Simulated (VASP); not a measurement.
Input of a VASP 6.6.1 run:

Contents of INCAR:

```
SYSTEM = Fe
PREC = Accurate
ENCUT = 520
EDIFF = 1E-7
ISMEAR = 0
SIGMA = 0.05
LREAL = .FALSE.
LASPH = .TRUE.
NELM = 60
ALGO = Fast
ISIF = 2
LWAVE = .FALSE.
LCHARG = .FALSE.
GGA = PE
NBANDS = 10
```

The input KPOINTS:

```
Automatic mesh
0
G
  22 22 22
  0 0 0
```

The input POSCAR:

```
Fe
1.0
   -1.3789566335      1.3789566335      1.3789566335
    1.3789566335     -1.3789566335      1.3789566335
    1.3789566335      1.3789566335     -1.3789566335
Fe
1
Direct
    0.0000000000      0.0000000000      0.0000000000
```

Potentials or basis: VASP PAW PBE potentials, release 64 (Fe).

Command:

```bash
$ cat potpaw_PBE.64/Fe/POTCAR > POTCAR
$ mpirun -np 1 vasp_std > vasp.out
```

(1) What does it give for the band gap on the k mesh?

(2) Estimate the pressure.

## Answers

(1) zero (band 4 reaches 7.76 eV, above the bottom of band 5 at 5.66 eV).

(2) -0.5 GPa.

Caveat: the run has no spin polarisation.

Run time: the PBE single point behind this took 30 s of wall time on one MPI rank of AMD EPYC 7R13 (Zen 3). The host was shared with other jobs.
